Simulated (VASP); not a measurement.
# SnGeP6 (Pm-3m) in VASP: further runs

Runs on SnGeP6. Level: PBE. Tasks: relaxation of cell and atoms, single point.

Everything below comes from runs of VASP 6.6.1. Logs are shortened: lines on timing, memory, paths and dates and some standing lists are left out, and cuts for length are marked.

### Step 1. The cell of the first run

The structure is cubic, space group Pm-3m (No. 221). The conventional cell has a = 5.725 Å, b = 5.725 Å, c = 5.725 Å, α = 90.00°, β = 90.00°, γ = 90.00°. Within 3.8 Å of Sn (site symmetry m-3m) lie 6 P at 2.86 Å. Ge (site symmetry m-3m) has 6 P at 2.86 Å within 3.8 Å. Within 3.8 Å of P (site symmetry 4/mmm) lie 2 Ge at 2.86 Å and 4 P at 2.86 Å. Within 3.8 Å of P (site symmetry 4/mmm) lie 2 Sn at 2.86 Å and 4 P at 2.86 Å.

The cell was generated, and may not be a known phase.

### Step 2. Relaxation of cell and atoms, PBE

The input, INCAR:

```
SYSTEM = SnGeP6
  PREC = Accurate
  ENCUT = 500
  EDIFF = 1E-7
  ISMEAR = 0
  SIGMA = 0.2
  LREAL = .False.
  LASPH = .True.
  NELM = 120
  ALGO = Normal
  ISIF = 3
  LWAVE = .False.
  LCHARG = .False.
  GGA = PE
  IBRION = 2
  NSW = 36
  EDIFFG = -0.08
  GGA_COMPAT = .False.
  NELMIN = 4
```

The input, KPOINTS:

```
Automatic mesh
0
Gamma
  3 3 3
  0 0 0
```

The input, POSCAR:

```
SnGeP6
1.0
    5.7252010700      0.0000000000      0.0000000000
    0.0000000000      5.7252010700      0.0000000000
    0.0000000000      0.0000000000      5.7252010700
Sn Ge P
1 1 6
Direct
    0.0000000000      0.0000000000      0.0000000000
    0.5000000000      0.5000000000      0.5000000000
    0.0000000000      0.5000000000      0.5000000000
    0.5000000000      0.0000000000      0.5000000000
    0.5000000000      0.5000000000      0.0000000000
    0.5000000000      0.0000000000      0.0000000000
    0.0000000000      0.5000000000      0.0000000000
    0.0000000000      0.0000000000      0.5000000000
```

Potentials or basis: VASP PAW PBE potentials, release 64 (Sn_d, Ge_d, P).

On the command line:

```console
> cat potpaw_PBE.64/Sn_d/POTCAR potpaw_PBE.64/Ge_d/POTCAR potpaw_PBE.64/P/POTCAR > POTCAR
> mpirun -np 1 vasp_std > vasp.out
```

OUTCAR:

```text
SYSTEM = SnGeP6
   PREC = Accurate
   ENCUT = 500
   EDIFF = 1E-7
   ISMEAR = 0
   LREAL = .False.
   LASPH = .True.
   NELM = 120
   ISIF = 3
   GGA = PE
   IBRION = 2
   NSW = 36
   EDIFFG = -0.08
   NELMIN = 4

 ion  position               nearest neighbor table
   1  0.000  0.000  0.000-   6 2.86   7 2.86   8 2.86   8 2.86   7 2.86   6 2.86
   2  0.500  0.500  0.500-   3 2.86   4 2.86   5 2.86   5 2.86   4 2.86   3 2.86
   3  0.000  0.500  0.500-   2 2.86   7 2.86   8 2.86   7 2.86   8 2.86   2 2.86
   4  0.500  0.000  0.500-   2 2.86   6 2.86   8 2.86   6 2.86   2 2.86   8 2.86
   5  0.500  0.500  0.000-   2 2.86   6 2.86   7 2.86   2 2.86   6 2.86   7 2.86
   6  0.500  0.000  0.000-   1 2.86   4 2.86   5 2.86   4 2.86   5 2.86   1 2.86
   7  0.000  0.500  0.000-   1 2.86   3 2.86   5 2.86   3 2.86   1 2.86   5 2.86
   8  0.000  0.000  0.500-   1 2.86   3 2.86   4 2.86   1 2.86   3 2.86   4 2.86

  LATTYP: Found a simple cubic cell.
 ALAT       =     5.7252010700

  Lattice vectors:

 A1 = (   5.7252010700,   0.0000000000,   0.0000000000)
 A2 = (   0.0000000000,   5.7252010700,   0.0000000000)
 A3 = (   0.0000000000,   0.0000000000,   5.7252010700)

Analysis of symmetry for initial positions (statically):
=====================================================================
 Subroutine PRICEL returns:
 Original cell was already a primitive cell.

 Routine SETGRP: Setting up the symmetry group for a
 simple cubic supercell.

 Subroutine GETGRP returns: Found 48 space group operations
 (whereof 48 operations were pure point group operations)
 out of a pool of 48 trial point group operations.

The static configuration has the point symmetry O_h .

Analysis of symmetry for dynamics (positions and initial velocities):
=====================================================================
 Subroutine PRICEL returns:
 Original cell was already a primitive cell.

 Routine SETGRP: Setting up the symmetry group for a
 simple cubic supercell.

 Subroutine GETGRP returns: Found 48 space group operations
 (whereof 48 operations were pure point group operations)
 out of a pool of 48 trial point group operations.

The dynamic configuration has the point symmetry O_h .

 Subroutine INISYM returns: Found 48 space group operations
 (whereof 48 operations are pure point group operations),
 and found     1 'primitive' translations

----------------------------------------------------------------------------------------

                                     Primitive cell

  volume of cell :     187.6602

  direct lattice vectors                    reciprocal lattice vectors
     5.725201070  0.000000000  0.000000000     0.174666355  0.000000000  0.000000000
     0.000000000  5.725201070  0.000000000     0.000000000  0.174666355  0.000000000
     0.000000000  0.000000000  5.725201070     0.000000000  0.000000000  0.174666355

  length of vectors
     5.725201070  5.725201070  5.725201070     0.174666355  0.174666355  0.174666355

  position of ions in fractional coordinates (direct lattice)
     0.000000000  0.000000000  0.000000000
     0.500000000  0.500000000  0.500000000
     0.000000000  0.500000000  0.500000000
     0.500000000  0.000000000  0.500000000
     0.500000000  0.500000000  0.000000000
     0.500000000  0.000000000  0.000000000
     0.000000000  0.500000000  0.000000000
     0.000000000  0.000000000  0.500000000

  ion indices of the primitive-cell ions
   primitive index   ion index
                 1           1
                 2           2
                 3           3
                 4           4
                 5           5
                 6           6
                 7           7
                 8           8

----------------------------------------------------------------------------------------

 KPOINTS: Automatic mesh

Automatic generation of k-mesh.
 Grid dimensions read from file:
 generate k-points for:    3    3    3

 Generating k-lattice:

  Cartesian coordinates                     Fractional coordinates (reciprocal lattice)
     0.058222118  0.000000000  0.000000000     0.333333333  0.000000000  0.000000000
     0.000000000  0.058222118  0.000000000     0.000000000  0.333333333  0.000000000
     0.000000000  0.000000000  0.058222118     0.000000000  0.000000000  0.333333333

  Length of vectors
     0.058222118  0.058222118  0.058222118

  Shift w.r.t. Gamma in fractional coordinates (k-lattice)
     0.000000000  0.000000000  0.000000000

 Subroutine IBZKPT returns following result:
 ===========================================

 Found      4 irreducible k-points:

 Following reciprocal coordinates:
            Coordinates               Weight
  0.000000  0.000000  0.000000      1.000000
  0.333333  0.000000  0.000000      6.000000
  0.333333  0.333333  0.000000     12.000000
  0.333333  0.333333  0.333333      8.000000
   k-points           NKPTS =      4   k-points in BZ     NKDIM =      4   number of bands    NBANDS=     34
   number of dos      NEDOS =    301   number of ions     NIONS =      8
   total plane-waves  NPLWV =  74088
   dimension x,y,z NGX =    42 NGY =   42 NGZ =   42
   dimension x,y,z NGXF=    84 NGYF=   84 NGZF=   84
   ions per type =               1   1   6
   NGX,Y,Z   is equivalent  to a cutoff of  12.20, 12.20, 12.20 a.u.
   NGXF,Y,Z  is equivalent  to a cutoff of  24.39, 24.39, 24.39 a.u.
 SYSTEM =  SnGeP6
   PREC   = accura    normal or accurate (medium, high low for compatibility)
   ISTART =      0    job   : 0-new  1-cont  2-samecut
   ICHARG =      2    charge: 1-file 2-atom 10-const
   ISPIN  =      1    spin polarized calculation?
   LNONCOLLINEAR =      F non collinear calculations
   LSORBIT =      F    spin-orbit coupling
   LASPH  =      T    aspherical Exc in radial PAW
   ENCUT  =  500.0 eV  36.75 Ry    6.06 a.u.  10.44 10.44 10.44*2*pi/ulx,y,z
   NELM   =    120;   NELMIN=  4; NELMDL= -5     # of ELM steps
   EDIFF  = 0.1E-06   stopping-criterion for ELM
   LREAL  =      F    real-space projection
   EDIFFG = -.8E-01   stopping-criterion for IOM
   NSW    =     36    number of steps for IOM
   IBRION =      2    ionic relax: 0-MD 1-quasi-New 2-CG
   NFREE  =      1    steps in history (QN), initial steepest desc. (CG)
   ISIF   =      3    stress and relaxation
   ISYM   =      2    0-nonsym 1-usesym 2-fastsym
   POTIM  = 0.5000    time-step for ionic-motion
   TEBEG  =    0.0;   TEEND  =   0.0 temperature during run
   PSTRESS=    0.0 pullay stress
   NELECT =      58.0000    total number of electrons
   NUPDOWN=      -1.0000    fix difference up-down
   EMIN   =  10.00;   EMAX   =-10.00  energy-range for DOS
   EFERMI =   0.00;   METHOD = LEGACY
   ISMEAR =     0;   SIGMA  =   0.20  broadening in eV -4-tet -1-fermi 0-gaus
   EFERMI_NEDOS =   21; number of points for ismear=-14 and -15
   IALGO  =     38    algorithm
   IMIX   =      4    mixing-type and parameters
     AMIX     =   0.40;   BMIX     =  1.00
     AMIX_MAG =   1.60;   BMIX_MAG =  1.00
  volume/ion in A,a.u.               =      23.46       158.30
  Fermi-wavevector in a.u.,A,eV,Ry     =   1.106862  2.091666 16.669085  1.225143
  Thomas-Fermi vector in A             =   2.243368
   LORBIT       =      0    0 simple, 1 ext, 2 COOP (PROOUT), +10 PAW based schemes
   GGA     = PE    functional components
   LHFCALC =     F    Hartree Fock is set to
   AEXX    =    0.0000 exact exchange contribution
   IVDW    =     0    specifies the selected vdW correction
   LEPSILON=     F    determine dielectric tensor
   LRPA    =     F    only Hartree local field effects (RPA)
 conjugate gradient relaxation of ions
 non-spin polarized calculation
 Gauss-broadening in eV      SIGMA  =   0.20
  energy-cutoff  :      500.00
  volume of cell :      187.66
 maximum number of plane-waves:      4773
 NGX is ok and might be reduce to    42

--------------------------------------- Ionic step        1  -------------------------------------------

 number of electron      57.9999978 magnetization

 Free energy of the ion-electron system (eV)
  ---------------------------------------------------
  ext. energy  EPLUGINS =         0.00000000
  ---------------------------------------------------
  free energy    TOTEN  =       -36.60555124 eV

  energy without entropy =      -36.58273578  energy(sigma->0) =      -36.59414351

 E-fermi :   4.7154     XC(G=0):  -9.5630

 val. band max:        4.4940692226   @ k =   0.3333   0.3333   0.0000
 cond. band min:       5.1797953056   @ k =   0.3333   0.3333   0.3333
 fundamental gap:      0.6857260830
 Fermi energy:         4.7153653122

 k-point     1 :       0.0000    0.0000    0.0000
  band No.  band energies     occupation
      1     -19.5231      2.00000
      2     -19.5231      2.00000
      3     -19.5199      2.00000
      4     -19.5199      2.00000
      5     -19.5199      2.00000
      6     -16.6931      2.00000
[... 201 lines left out ...]
 POSITION                                       TOTAL-FORCE (eV/Angst)
 -----------------------------------------------------------------------------------
      0.00000      0.00000      0.00000        -0.000000     -0.000000      0.000000
      2.58814      2.58814      2.58814        -0.000000      0.000000      0.000000
     -0.00000      2.58814      2.58814         0.000000     -0.000000      0.000000
      2.58814     -0.00000      2.58814         0.000000     -0.000000      0.000000
      2.58814      2.58814      0.00000         0.000000     -0.000000      0.000000
      2.58814     -0.00000      0.00000         0.000000     -0.000000      0.000000
      0.00000      2.58814     -0.00000         0.000000     -0.000000      0.000000
     -0.00000      0.00000      2.58814         0.000000     -0.000000      0.000000
 -----------------------------------------------------------------------------------
    total drift:                                0.000000      0.000000     -0.000000

  FREE ENERGIE OF THE ION-ELECTRON SYSTEM (eV)
  ---------------------------------------------------
  free  energy   TOTEN  =       -39.0520651574 eV

  energy  without entropy=      -39.0214737499  energy(sigma->0) =      -39.03676945

--------------------------------------- Ionic step        3  -------------------------------------------

 number of electron      57.9999985 magnetization

 Free energy of the ion-electron system (eV)
  ---------------------------------------------------
  ext. energy  EPLUGINS =         0.00000000
  ---------------------------------------------------
  free energy    TOTEN  =       -39.08186406 eV

  energy without entropy =      -39.05572490  energy(sigma->0) =      -39.06879448

 E-fermi :   8.0849     XC(G=0): -10.7757

 val. band max:        7.8979886970   @ k =   0.3333   0.3333   0.0000
 cond. band min:       8.4186047680   @ k =   0.3333   0.0000   0.0000
 fundamental gap:      0.5206160709
 Fermi energy:         8.0848568482

 k-point     1 :       0.0000    0.0000    0.0000
  band No.  band energies     occupation
      1     -16.2512      2.00000
      2     -16.2512      2.00000
      3     -16.2318      2.00000
      4     -16.2318      2.00000
      5     -16.2318      2.00000
      6     -13.5867      2.00000
[... 159 lines left out ...]
 POSITION                                       TOTAL-FORCE (eV/Angst)
 -----------------------------------------------------------------------------------
      0.00000      0.00000      0.00000        -0.000000     -0.000000      0.000000
      2.61076      2.61076      2.61076        -0.000000      0.000000      0.000000
     -0.00000      2.61076      2.61076         0.000000     -0.000000      0.000000
      2.61076     -0.00000      2.61076         0.000000     -0.000000      0.000000
      2.61076      2.61076      0.00000         0.000000     -0.000000      0.000000
      2.61076     -0.00000      0.00000         0.000000     -0.000000      0.000000
      0.00000      2.61076     -0.00000         0.000000     -0.000000      0.000000
     -0.00000      0.00000      2.61076         0.000000     -0.000000      0.000000
 -----------------------------------------------------------------------------------
    total drift:                                0.000000      0.000000     -0.000000

  FREE ENERGIE OF THE ION-ELECTRON SYSTEM (eV)
  ---------------------------------------------------
  free  energy   TOTEN  =       -39.0818640641 eV

  energy  without entropy=      -39.0557248953  energy(sigma->0) =      -39.06879448

 reached required accuracy - stopping structural energy minimisation
```

Run time: 2.3 min. Hardware: 1 thread of Intel Xeon 8481C, shared host; peak memory 0.27 GiB.

Results:

- Free energy: -39.0819 eV
- Relaxed volume: 17.80 Å³/atom
- Relaxed cell: a = 5.222 Å, b = 5.222 Å, c = 5.222 Å, α = 90.00°, β = 90.00°, γ = 90.00°
- Space group after relaxing (to 0.1 Å): Pm-3m (No. 221)
- Energy gained by relaxing: 309.5 meV/atom
- Ionic steps: 3
- Pressure after relaxing: 0.1 GPa
- Band gap on the k mesh: zero (bands 29 and 30 overlap by 1.50 eV)

The path:
| step | energy change (eV) | largest force (eV/Å) | pressure (GPa) | volume (Å³) |
| --- | --- | --- | --- | --- |
| 1 | 0.0000 | 0.0000 | -13.57 | 187.66 |
| 2 | -2.4465 | 0.0000 | 2.61 | 138.69 |
| 3 | -2.4763 | 0.0000 | 0.06 | 142.36 |

Final structure:
```cif
data_structure
_symmetry_space_group_name_H-M 'P 1'
_symmetry_Int_Tables_number 1
_cell_length_a 5.2215
_cell_length_b 5.2215
_cell_length_c 5.2215
_cell_angle_alpha 90.000
_cell_angle_beta 90.000
_cell_angle_gamma 90.000
_cell_volume 142.36
loop_
_atom_site_label
_atom_site_type_symbol
_atom_site_fract_x
_atom_site_fract_y
_atom_site_fract_z
_atom_site_occupancy
Sn1 Sn 0.00000 0.00000 0.00000 1
Ge1 Ge 0.50000 0.50000 0.50000 1
P1 P 0.00000 0.50000 0.50000 1
P2 P 0.50000 0.00000 0.50000 1
P3 P 0.50000 0.50000 0.00000 1
P4 P 0.50000 0.00000 0.00000 1
P5 P 0.00000 0.50000 0.00000 1
P6 P 0.00000 0.00000 0.50000 1
```

Caveat: the k points lie up to 0.40 Å⁻¹ apart in the final cell, too coarse for converged energies and pressures of a metal; the volume moved by over 15 % at a fixed basis, so the end points are rough; spin-orbit coupling is left out, which moves the levels of the heavy elements.

### Step 3. Single point, PBE

This run uses another cell than the first one, of 46.35 Å³/atom.

The input, INCAR:

```
PREC = Accurate ; ENCUT = 500
EDIFF = 1E-6 ; ISMEAR = 0
SIGMA = 0.2 ; LREAL = F
LASPH = T ; NELM = 120
ALGO = Normal ; ISIF = 2
LWAVE = F ; LCHARG = F
GGA = PE ; NBANDS = 39
GGA_COMPAT = F
```

The input, KPOINTS:

```
Automatic mesh
0
Gamma
  3 3 3
```

The input, POSCAR:

```
SnGeP6
1.0
    7.1840499225      0.0000000000      0.0000000000
    0.0000000000      7.1840499225      0.0000000000
    0.0000000000      0.0000000000      7.1840499225
Sn Ge P
1 1 6
Direct
    0.0000000000      0.0000000000      0.0000000000
    0.5000000000      0.5000000000      0.5000000000
    0.8628875403      0.5000000000      0.5000000000
    0.1371124597      0.5000000000      0.5000000000
    0.5000000000      0.8628875403      0.5000000000
    0.5000000000      0.1371124597      0.5000000000
    0.5000000000      0.5000000000      0.8628875403
    0.5000000000      0.5000000000      0.1371124597
```

Potentials or basis: VASP PAW PBE potentials, release 64 (Sn_d, Ge_d, P).

On the command line:

```console
> cat potpaw_PBE.64/Sn_d/POTCAR potpaw_PBE.64/Ge_d/POTCAR potpaw_PBE.64/P/POTCAR > POTCAR
> mpirun -np 1 vasp_std > vasp.out
```

It took 87 s on 1 thread of Intel Xeon (Emerald Rapids), shared host; peak memory 0.39 GiB.

The run converged. Its results:

* Free energy: -31.1061 eV
* Pressure: 0.0 GPa
* Largest force: 0.124 eV/Å
* Band gap on the k mesh: zero (bands 29 and 30 overlap by 0.60 eV)

Forces in eV/Å, atoms in the order of the input:
```
Sn   0.000  0.000  0.000
Ge   0.000  0.000  0.000
P    0.124  0.000  0.000
P   -0.124  0.000  0.000
P    0.000  0.124  0.000
P    0.000 -0.124  0.000
P    0.000  0.000  0.124
P    0.000  0.000 -0.124
```

Levels at points of the mesh, in eV from the Fermi level:
```csv
k point,band 27,band 28,band 29,band 30,band 31,band 32
"(0.00, 0.00, 0.00)",-0.62,-0.62,-0.62,-0.46,0.15,0.15
```

Caveat: spin-orbit coupling is left out, which moves the levels of the heavy elements.

### Step 4. Single point, PBE

This run uses another cell than the first one, of 17.96 Å³/atom.

The input, INCAR:

```
SYSTEM = SnGeP6
PREC     = Accurate       ! precision mode
ENCUT    = 500            ! plane-wave cutoff, eV
EDIFF    = 1E-6           ! SCF threshold, eV
ISMEAR   = 0              ! smearing method
SIGMA    = 0.2            ! smearing width, eV
LREAL    = .False.        ! projectors in reciprocal space
LASPH    = .True.         ! aspherical terms in the spheres
NELM     = 120            ! most SCF steps
ALGO     = Normal         ! electronic algorithm
ISIF     = 2              ! what is computed and relaxed
LWAVE    = .False.        ! write WAVECAR
LCHARG   = .False.        ! write CHGCAR
GGA      = PE             ! functional
NBANDS   = 39             ! bands
GGA_COMPAT= .False.
```

The input, KPOINTS:

```
regular mesh
0
Gamma
  3 3 3
  0 0 0
```

The input, POSCAR:

```
SnGeP6
1.0
    5.2375499691      0.0000000000      0.0000000000
    0.0000000000      5.2375499691      0.0000000000
    0.0000000000      0.0000000000      5.2375499691
Sn Ge P
1 1 6
Direct
    0.0000000000      0.0000000000      0.0000000000
    0.5000000000      0.5000000000      0.5000000000
    0.0000000000      0.5000000000      0.5000000000
    0.5000000000      0.0000000000      0.5000000000
    0.5000000000      0.5000000000      0.0000000000
    0.5000000000      0.0000000000      0.0000000000
    0.0000000000      0.5000000000      0.0000000000
    0.0000000000      0.0000000000      0.5000000000
```

On the command line:

```console
> cat potpaw_PBE.64/Sn_d/POTCAR potpaw_PBE.64/Ge_d/POTCAR potpaw_PBE.64/P/POTCAR > POTCAR
> mpirun -np 1 vasp_std > vasp.out
```

Wall time 23 s (1 thread of Intel Xeon 8481C, shared host); peak memory 0.25 GiB.

Results (log left out):

```
Free energy            : -39.0707 eV
Pressure               : -0.8 GPa
Band gap on the k mesh : zero (bands 29 and 30 overlap by 1.48 eV)
```

Levels at points of the mesh, in eV from the Fermi level:
```csv
k point,band 27,band 28,band 29,band 30,band 31,band 32
"(0.00, 0.00, 0.00)",-1.97,-1.67,-1.67,-1.67,2.04,2.04
```

Caveat: the k points lie up to 0.40 Å⁻¹ apart, too coarse for converged energies and pressures of a metal; spin-orbit coupling is left out, which moves the levels of the heavy elements.

### Step 5. The runs side by side

| task | cell | gap on the mesh (eV) | pressure (GPa) |
| --- | --- | --- | --- |
| relaxation of cell and atoms | relaxed from a = 5.725 Å, 8 atoms, atomic positions A | none | 0.1 |
| single point | a = 7.184 Å, 8 atoms, atomic positions B | none | 0.0 |
| single point | a = 5.238 Å, 8 atoms, atomic positions A | none | -0.8 |

Alike in all rows: level PBE; potentials or basis VASP PAW PBE potentials, release 64 (Sn_d, Ge_d, P); no spin polarisation; k mesh 3 × 3 × 3; cutoff (eV) 500; smearing gaussian 0.2 eV.

Caveats: some runs use coarse meshes; spin-orbit coupling is left out, which moves the levels of the heavy elements; the volume moved by over 15 % at a fixed basis, so the end points are rough (at least some runs).

Absolute energies hang on the potentials; compare differences alone.

The gap in the log of VASP goes by the Fermi energy; the results here count the filled bands.